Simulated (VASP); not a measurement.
# Si15SnC15 (a cell with a defect) (vacancy hop of C beside Sn) in VASP: a series of runs, part 2 of 2

VASP 6.6.1. Earlier steps stand in the parts before.

**3. Single point, PBE**

The input, INCAR:

```
  PREC = Accurate
  ENCUT = 520
  EDIFF = 1E-6
  ISMEAR = -1
  SIGMA = 0.01
  LREAL = Auto
  LASPH = T
  NELM = 120
  ALGO = Normal
  ISIF = 2
  LWAVE = F
  LCHARG = F
  GGA = PE
  NBANDS = 88
  GGA_COMPAT = F
```

The input, KPOINTS:

```
regular mesh
0
Gamma
  1 1 1
```

The input, POSCAR:

```
Si15SnC15
1.0
    6.1879230300      0.0000000600      0.0000000000
   -3.0939615600      5.3588985100      0.0000000000
    0.0000000000      0.0000000000     10.1287833600
Si Sn C
15 1 15
Direct
    0.3252596735      0.1639147912      0.9405928875
   -0.0157216930     -0.0099366984      0.6913838808
    0.0015249502      0.0025558297      0.1865320762
    0.3252624158      0.6636043206      0.9405838963
    0.1495569629      0.8259299603      0.4420749809
   -0.0157093382      0.4964799891      0.6913787001
    0.0015405811      0.5012703158      0.1865308278
    0.8249768509      0.1636214024      0.9386292736
    0.7088913174      0.2860920977      0.4215367775
    0.4836436306     -0.0070443455      0.6903993949
    0.4960978689     -0.0008036970      0.1864652522
    0.8259312301      0.6640769731      0.9392655584
    0.7088310139      0.9249529037      0.4215234089
    0.4824243205      0.4923328639      0.7063776217
    0.5040850209      0.5031657564      0.1838569114
    0.2418384805      0.3720851748      0.4521226509
    0.3181197548      0.1591979656      0.7525962449
    0.1747784925      0.3385152545      0.2312535951
   -0.0074766995     -0.0023417569     -0.0024208381
    0.3181414822      0.6611907044      0.7526065307
    0.1620234956      0.8321818933      0.2508881679
   -0.0101266059      0.5106983921      0.5079687927
   -0.0074469126      0.4971543601     -0.0023942685
    0.8199149565      0.1610976644      0.7483788082
    0.6683102640      0.3340406654      0.2432372671
    0.4728987374     -0.0123885540      0.5054838774
    0.4919389525     -0.0029041494     -0.0009791166
    0.8143271066      0.6582770192      0.7515944277
    0.6682767876      0.8365193272      0.2432308098
   -0.0101781939     -0.0185573935      0.5079853254
    0.4963429926      0.4992776229     -0.0028317450
```

Potentials or basis: VASP PAW PBE potentials, release 64 (Si, Sn_d, C).

Run with:

```bash
$ cat potpaw_PBE.64/Si/POTCAR potpaw_PBE.64/Sn_d/POTCAR potpaw_PBE.64/C/POTCAR > POTCAR
$ mpirun -np 1 vasp_gam > vasp.out
```

OUTCAR:

```text
PREC = Accurate
   ENCUT = 520
   EDIFF = 1E-6
   ISMEAR = -1
   LREAL = Auto
   LASPH = T
   NELM = 120
   ISIF = 2
   GGA = PE

 ion  position               nearest neighbor table
   1  0.325  0.164  0.941-  19 1.87  27 1.88  31 1.89  17 1.90  14 2.95   3 3.04  15 3.06  11 3.07
                            10 3.09  12 3.09   4 3.09   8 3.09   8 3.09   4 3.10  12 3.10   2 3.12
   2  0.984  0.990  0.691-  30 1.86  28 1.88  24 1.89  17 1.89   6 3.05  12 3.06   8 3.07   5 3.08
                            10 3.08  14 3.10  14 3.10  10 3.11   1 3.12   6 3.13  13 3.14  16 3.20
   3  0.002  0.003  0.187-  18 1.86  29 1.88  21 1.89  19 1.91  13 2.88   1 3.04  11 3.07  15 3.08
                             7 3.09  12 3.09   8 3.10   7 3.10  15 3.10  11 3.12   5 3.12  16 3.36
[... 359 lines left out ...]

 VOLUME and BASIS-vectors are now :
 -----------------------------------------------------------------------------
  energy-cutoff  :      520.00
  volume of cell :      335.88
      direct lattice vectors                 reciprocal lattice vectors
     6.187923030  0.000000060  0.000000000     0.161605112  0.093302757  0.000000000
    -3.093961560  5.358898510  0.000000000    -0.000000002  0.186605511  0.000000000
     0.000000000  0.000000000 10.128783360     0.000000000  0.000000000  0.098728541

 POSITION                                       TOTAL-FORCE (eV/Angst)
 -----------------------------------------------------------------------------------
      1.50554      0.87840      9.52706         0.003114      0.003565      0.003443
      3.02742      5.30565      7.00288         0.001192     -0.002213     -0.000528
      0.00153      0.01370      1.88934        -0.002485      0.000721     -0.002456
     -0.04047      3.55619      9.52697         0.006263      0.001673      0.006313
     -1.62995      4.42607      4.47768        -0.007951     -0.000812      0.005002
      4.55462      2.66059      7.00283        -0.001085      0.002299      0.001031
[... 23 lines left out ...]
      3.08840      5.25945      5.14527         0.008064     -0.013863     -0.007118
      1.52659      2.67558     10.10010         0.007050      0.004113      0.005159
 -----------------------------------------------------------------------------------
    total drift:                                0.026351      0.013548     -0.005615

  FREE ENERGIE OF THE ION-ELECTRON SYSTEM (eV)
  ---------------------------------------------------
  free  energy   TOTEN  =      -208.6306532206 eV

  energy  without entropy=     -208.6306532206  energy(sigma->0) =     -208.63065322
```

stdout:

```text
POSCAR found type information on POSCAR SiSnC
 POSCAR found :  3 types and      31 ions
 scaLAPACK will be used
 LDA part: xc-table for (Slater+PW92), standard interpolation
 POSCAR, INCAR and KPOINTS ok, starting setup
 FFT: planning ... GRIDC
 FFT: planning ... GRID_SOFT
 FFT: planning ... GRID
 WAVECAR not read
 entering main loop
```

It took 1.8 min on 1 thread of Intel Xeon 8259CL, shared host; peak memory 0.42 GiB.

What came out:

```
Free energy            : -208.6307 eV
Pressure               : 9.2 GPa
Largest force          : 0.018 eV/Å
Band gap on the k mesh : 0.71 eV
```

Forces on the atoms (eV/Å):
```
Si   0.003  0.004  0.003
Si   0.001 -0.002 -0.001
Si  -0.002  0.001 -0.002
Si   0.006  0.002  0.006
Si  -0.008 -0.001  0.005
Si  -0.001  0.002  0.001
Si  -0.001 -0.006 -0.001
Si  -0.006 -0.003  0.012
Si   0.005 -0.004 -0.007
Si  -0.004 -0.001  0.006
Si   0.002  0.001 -0.001
Si  -0.005  0.000  0.002
Si  -0.002  0.011 -0.001
Si  -0.008 -0.004  0.010
Si  -0.001 -0.001 -0.014
Sn  -0.009 -0.007  0.007
C   -0.004 -0.008 -0.003
C    0.001  0.000 -0.002
C    0.005  0.001  0.006
C   -0.010  0.005 -0.005
C    0.001 -0.002 -0.001
C   -0.010  0.011  0.002
C    0.007 -0.002  0.002
C   -0.003  0.001 -0.007
C    0.001  0.003 -0.003
C    0.003  0.000 -0.008
C    0.010  0.006 -0.003
C    0.012  0.010 -0.003
C    0.000 -0.004 -0.001
C    0.008 -0.014 -0.007
C    0.007  0.004  0.005
```

Levels at points of the mesh, in eV from the valence-band top:
| k point | band 63 | band 64 | band 65 | band 66 | band 67 | band 68 | band 69 | band 70 | band 71 | band 72 |
| --- | --- | --- | --- | --- | --- | --- | --- | --- | --- | --- |
| (0.00, 0.00, 0.00) | -1.70 | -1.62 | -1.46 | -1.45 | 0.00 | 0.71 | 0.77 | 1.04 | 1.13 | 1.61 |

Caveat: the k points lie up to 1.17 Å⁻¹ apart; spin-orbit coupling is left out, which moves the levels of the heavy elements.

**4. Single point, PBE**

The input, INCAR:

```
PREC = Accurate ; ENCUT = 520
EDIFF = 1E-6 ; ISMEAR = -1
SIGMA = 0.01 ; LREAL = Auto
LASPH = True ; NELM = 120
ALGO = Normal ; ISIF = 2
LWAVE = False ; LCHARG = False
GGA = PE ; NBANDS = 88
GGA_COMPAT = False
```

KPOINTS is that of step 3.

The input, POSCAR:

```
Si15SnC15
1.0
    6.1879230300      0.0000000600      0.0000000000
   -3.0939615600      5.3588985100      0.0000000000
    0.0000000000      0.0000000000     10.1287833600
Si Sn C
15 1 15
Direct
    0.3353250749      0.1719991484      0.9403769102
    0.0069701089      0.0149344123      0.7062639950
   -0.0039731294     -0.0069368733      0.1836046773
    0.3356742989      0.6723654074      0.9384303783
    0.2131727288      0.7884288123      0.4213021296
    0.0027747183      0.5130179261      0.6911398685
   -0.0020092835      0.4956311442      0.1863842806
    0.8356768532      0.1719998892      0.9403839199
    0.6733755218      0.3477651156      0.4418373699
    0.5063756428      0.0137511411      0.6901876318
    0.5000398593      0.0010860385      0.1862685708
    0.8351854091      0.6713625838      0.9390314376
    0.5742610938      0.7884385117      0.4212963046
    0.5092461540      0.5130222124      0.6911357220
    0.4966295940      0.4956359904      0.1863806277
    0.1272595329      0.2555513955      0.4519168628
    0.3400625916      0.1791916712      0.7523803925
    0.1606617108      0.3223289240      0.2311342751
   -0.0000285193      0.0009348936     -0.0030902033
    0.3382267569      0.6774519004      0.7481494796
    0.1651665998      0.8288830217      0.2430152677
   -0.0114846801      0.5075149297      0.5077745093
    0.0021030675      0.5047488761     -0.0025664484
    0.8381229791      0.1791804693      0.7523807874
    0.6670703099      0.3351595401      0.2507352472
    0.5117067182      0.0244427039      0.5053006682
    0.5021716023      0.0053466155     -0.0011567036
    0.8409772661      0.6829498530      0.7513802724
    0.6627074688      0.8288845090      0.2430100351
    0.5179945938      0.5075197755      0.5077724360
    0.5016388583      0.5047501767     -0.0025713848
```

Potentials or basis: VASP PAW PBE potentials, release 64 (Si, Sn_d, C).

Run with:

```bash
$ cat potpaw_PBE.64/Si/POTCAR potpaw_PBE.64/Sn_d/POTCAR potpaw_PBE.64/C/POTCAR > POTCAR
$ mpirun -np 1 vasp_gam > vasp.out
```

OUTCAR:

```text
PREC = Accurate
   ENCUT = 520
   EDIFF = 1E-6
   ISMEAR = -1
   LREAL = Auto
   LASPH = True
   NELM = 120
   ISIF = 2
   GGA = PE

 ion  position               nearest neighbor table
   1  0.335  0.172  0.940-  31 1.87  27 1.88  19 1.89  17 1.90   2 2.95  15 3.04   3 3.06  11 3.07
                            10 3.09  12 3.09   8 3.09   4 3.09   4 3.10   8 3.10  12 3.10  14 3.12
   2  0.007  0.015  0.706-  28 1.84  17 1.85  24 1.85  16 2.88   1 2.95   8 2.95  12 2.99  14 3.10
                             6 3.10  10 3.10  10 3.10   6 3.10  14 3.10
   3  0.996  0.993  0.184-  18 1.83  29 1.88  21 1.88  19 1.89  12 3.02  16 3.06   8 3.06   1 3.06
                            15 3.08   7 3.08  11 3.09  11 3.09   7 3.10  15 3.10
   4  0.336  0.672  0.938-  23 1.88  31 1.88  27 1.89  20 1.93  11 3.07   6 3.08  14 3.08   1 3.09
                             8 3.09  12 3.09  12 3.09   8 3.10   1 3.10  15 3.10   7 3.10  10 3.11
   5  0.213  0.788  0.421-  22 1.82  21 1.87  26 1.89  13 2.23  11 2.87   7 2.88  16 3.08   9 3.09
                             6 3.14  16 3.20
   6  0.003  0.513  0.691-  22 1.86  28 1.88  20 1.89  24 1.89  14 3.05  12 3.06   4 3.08  10 3.08
                             9 3.08   2 3.10   2 3.10  10 3.11   8 3.12  14 3.13   5 3.14  16 3.20
   7  0.998  0.496  0.186-  18 1.86  21 1.88  25 1.89  23 1.91   5 2.88   8 3.04  11 3.07   3 3.08
                            15 3.09  12 3.09   4 3.10  15 3.10   3 3.10  11 3.12   9 3.12  16 3.36
   8  0.836  0.172  0.940-  23 1.87  27 1.88  19 1.89  24 1.90   2 2.95   7 3.04   3 3.06  11 3.07
                            10 3.09  12 3.09   1 3.09   4 3.09   4 3.10   1 3.10  12 3.10   6 3.12
   9  0.673  0.348  0.442-  30 1.82  22 1.82  26 1.85  25 1.94  14 3.08   6 3.08  13 3.09   5 3.09
                            10 3.09   7 3.12  15 3.12  16 3.13  16 3.13
  10  0.506  0.014  0.690-  26 1.87  24 1.89  17 1.89  20 1.90   6 3.08  14 3.08   9 3.09   1 3.09
                             8 3.09   2 3.10   2 3.10  14 3.11   6 3.11   4 3.11
  11  0.500  0.001  0.186-  29 1.88  21 1.88  27 1.90  25 1.91  13 2.87   5 2.87   4 3.07   7 3.07
                            15 3.07   8 3.07   1 3.07   3 3.09   3 3.09  15 3.12   7 3.12
  12  0.835  0.671  0.939-  19 1.86  23 1.88  31 1.88  28 1.90   2 2.99   3 3.02   6 3.06  14 3.06
                             8 3.09   1 3.09   7 3.09  15 3.09   4 3.09   4 3.09   1 3.10   8 3.10
  13  0.574  0.788  0.421-  30 1.82  29 1.87  26 1.89   5 2.23  11 2.87  15 2.88  16 3.08   9 3.09
                            14 3.14  16 3.20
  14  0.509  0.513  0.691-  30 1.86  28 1.88  20 1.89  17 1.89   6 3.05  12 3.06   4 3.08  10 3.08
[... 228 lines left out ...]

 number of electron     133.9999998 magnetization

 Free energy of the ion-electron system (eV)
  ---------------------------------------------------
  ext. energy  EPLUGINS =         0.00000000
  ---------------------------------------------------
  free energy    TOTEN  =      -208.63117890 eV

  energy without entropy =     -208.63117890  energy(sigma->0) =     -208.63117890

 E-fermi :   9.8033     XC(G=0): -11.2373

 val. band max:        9.5006418648   @ k =   0.0000   0.0000   0.0000
 cond. band min:      10.2082837572   @ k =   0.0000   0.0000   0.0000
 fundamental gap:      0.7076418924
 Fermi energy:         9.8032960371

 k-point     1 :       0.0000    0.0000    0.0000
  band No.  band energies     occupation
      1     -12.6220      2.00000
      2     -12.5882      2.00000
      3     -12.5452      2.00000
      4     -12.4970      2.00000
      5     -12.4874      2.00000
      6      -7.1769      2.00000
[... 71 lines left out ...]
     78      12.6659      0.00000
     79      12.8213      0.00000
 [bands above 79 left out]

------------------------ aborting loop because EDIFF is reached ----------------------------------------

  FORCE on cell =-STRESS in cart. coord.  units (eV):
  Direction    XX          YY          ZZ          XY          YZ          ZX
  --------------------------------------------------------------------------------------
  -------------------------------------------------------------------------------------
  Total       33.0815203     21.9117788      3.0664665     -0.0074015      6.4325022      0.0023769
  in kB      157.8041143    104.5226706     14.6275332     -0.0353062     30.6840587      0.0113382
  external PRESSURE =      92.3181060 kB  Pullay stress =       0.0000000 kB

 VOLUME and BASIS-vectors are now :
 -----------------------------------------------------------------------------
  energy-cutoff  :      520.00
  volume of cell :      335.88
      direct lattice vectors                 reciprocal lattice vectors
     6.187923030  0.000000060  0.000000000     0.161605112  0.093302757  0.000000000
    -3.093961560  5.358898510  0.000000000    -0.000000002  0.186605511  0.000000000
     0.000000000  0.000000000 10.128783360     0.000000000  0.000000000  0.098728541

 POSITION                                       TOTAL-FORCE (eV/Angst)
 -----------------------------------------------------------------------------------
      1.54281      0.92173      9.52487         0.003747      0.004988      0.007536
     -0.00308      0.08003      7.15360        -0.001409     -0.003117      0.000712
      3.09084      5.32172      1.85969         0.000542      0.006753     -0.005241
     -0.00315      3.60314      9.50516         0.000961     -0.007312      0.012467
     -1.12027      4.22511      4.26728         0.003814      0.001387      0.003872
     -1.57009      2.74921      7.00041         0.003709      0.004790      0.006775
[... 23 lines left out ...]
      1.63506      2.71975      5.14312        -0.002660     -0.000773     -0.012427
      1.54242      2.70490     10.10274        -0.000443     -0.010071     -0.003747
 -----------------------------------------------------------------------------------
    total drift:                                0.008180     -0.051302      0.001030

  FREE ENERGIE OF THE ION-ELECTRON SYSTEM (eV)
  ---------------------------------------------------
  free  energy   TOTEN  =      -208.6311789013 eV

  energy  without entropy=     -208.6311789013  energy(sigma->0) =     -208.63117890
```

stdout:

```text
POSCAR found type information on POSCAR SiSnC
 POSCAR found :  3 types and      31 ions
 scaLAPACK will be used
 LDA part: xc-table for (Slater+PW92), standard interpolation
 POSCAR, INCAR and KPOINTS ok, starting setup
 FFT: planning ... GRIDC
 FFT: planning ... GRID_SOFT
 FFT: planning ... GRID
 WAVECAR not read
 entering main loop
```

It took 2.3 min on 1 thread of Intel Xeon 8259CL, shared host; peak memory 0.42 GiB.

What came out:

* Free energy: -208.6312 eV
* Pressure: 9.2 GPa
* Largest force: 0.022 eV/Å
* Band gap on the k mesh: 0.71 eV

Forces on the atoms (eV/Å):
```
Si   0.004  0.005  0.008
Si  -0.001 -0.003  0.001
Si   0.001  0.007 -0.005
Si   0.001 -0.007  0.012
Si   0.004  0.001  0.004
Si   0.004  0.005  0.007
Si  -0.003  0.003 -0.007
Si  -0.005  0.004  0.006
Si   0.000 -0.002  0.006
Si  -0.003 -0.006  0.005
Si   0.000 -0.001 -0.002
Si   0.000 -0.004  0.010
Si  -0.006  0.001  0.005
Si  -0.005  0.005  0.007
Si   0.004  0.002 -0.008
Sn   0.004  0.014  0.016
C    0.011  0.006  0.000
C    0.003  0.007 -0.009
C    0.000 -0.002  0.005
C   -0.002 -0.003 -0.007
C    0.000  0.001 -0.003
C   -0.001  0.000 -0.010
C    0.006 -0.010 -0.003
C   -0.012  0.007 -0.004
C    0.003 -0.002 -0.001
C   -0.001 -0.002 -0.016
C    0.002 -0.006 -0.001
C    0.000 -0.006 -0.003
C   -0.003 -0.001  0.000
C   -0.003 -0.001 -0.012
C    0.000 -0.010 -0.004
```

Caveat: the k points lie up to 1.17 Å⁻¹ apart; spin-orbit coupling is left out, which moves the levels of the heavy elements.
